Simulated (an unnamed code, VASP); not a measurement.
# Two plane-wave programs on AlN

```
Al N
1.0
     3.08862    0.00000   -0.15443
    -1.54431    2.67482    0.07722
    -0.24718    0.00000    5.00933
Al N
2 2
Direct
  0.33333 0.66667 0.00152
  0.66667 0.33333 0.50152
  0.33333 0.66667 0.38348
  0.66667 0.33333 0.88348
```

Change from the starting cell: engineering shear strain xz -0.1000, normal strain along z +0.0133.

Alike in both runs: task relaxation of the atoms; functional LDA; k mesh 9 × 9 × 6; occupations gaussian, width 0.05 eV; no spin polarisation.

|  | VASP | unnamed code |
| --- | --- | --- |
| version | VASP 6.6.1 | unnamed code |
| potentials or method | VASP PAW LDA potentials, release 64 (Al, N) | scalar-relativistic, plane waves, PAW |
| plane-wave cutoff (eV) | 520 | 520 |
| valence electrons in the cell | 16 | 16 |

|  | VASP | unnamed code | unnamed code less VASP |
| --- | --- | --- | --- |
| gap on the k mesh at the Fermi level, each at its own relaxed structure (eV) | 4.02 | 4.02 | -0.004 |

The unnamed code warns that its potentials were made for another functional, while VASP's fit it. LDA's correlation is that of Perdew and Zunger in VASP and of Perdew and Wang (1992) in the unnamed code. The unnamed code's warnings: stress scf threshold loose.

How long it took:

|  | VASP | unnamed code |
| --- | --- | --- |
| wall time | not given | 29 s |
| run on | 1 core | 1 thread |
| processor | Intel Xeon 6975P-C (Granite Rapids) | Intel Xeon Platinum 8259CL (Skylake/Cascade Lake) |
| launch command | `mpirun -np 1 vasp_std > vasp.out` | `dft run input.yaml --threads 1 --pin off --max-ram 2048MiB --backend cpu --events-out ev --progress --plain --runs-dir out` |

Each time is that of a single run on a shared host, so it is rough. The unnamed code's time covers its whole relaxation, of 4 steps. The unnamed code was a development build. These times show the scale of the cost.
